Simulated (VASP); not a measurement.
Runs of VASP 6.6.1 on SnO. The structure is that of space group P4/nmm (No. 129), or close to it. The cells are those of the table. 

```csv
cell,gap on the mesh (eV),pressure (GPa),largest force (eV/Å)
"a = 3.822, b = 3.822, c = 4.773 Å, 4 atoms",none,-4.7,0.65
"a = 3.766, b = 3.766, c = 4.773 Å, 4 atoms",none,(a),0.33
"a = 3.822, b = 3.822, c = 4.540 Å, 4 atoms",0.01,-0.7,0.22
"a = 3.709, b = 3.709, c = 4.889 Å, 4 atoms",none,-0.7,0.48
```

Alike in all rows: task single point; level LDA; potentials or basis VASP PAW LDA potentials, release 64 (Sn_d, O_h); no spin polarisation; k mesh 10 × 10 × 8; cutoff (eV) 1340; smearing gaussian 0.15 eV.

Question: Estimate the missing entries.

Answer: (a) -1.8.

Caveats: semilocal functionals underestimate gaps, and a narrow one can read as zero; spin-orbit coupling is left out, which moves the levels of the heavy elements; the cell stands under tension (at least some runs); the smearing spreads over this small gap (at least some runs); the stress differs along the axes, from -4 to 1 GPa (at least some runs).

A k mesh can miss the band edges, and the runs leave out spin-orbit coupling on Sn.

A gap of «none» marks levels without a gap at the run's occupations.

Cost: 4 timed runs behind this (LDA single point; inputs of 4 atoms) needed 6.6 to 12 min of wall time each, on one MPI rank of various AMD EPYC and Intel Xeon processors. Launch command: `mpirun -np 1 vasp_std > vasp.out`. The hosts were shared, so the times are rough.
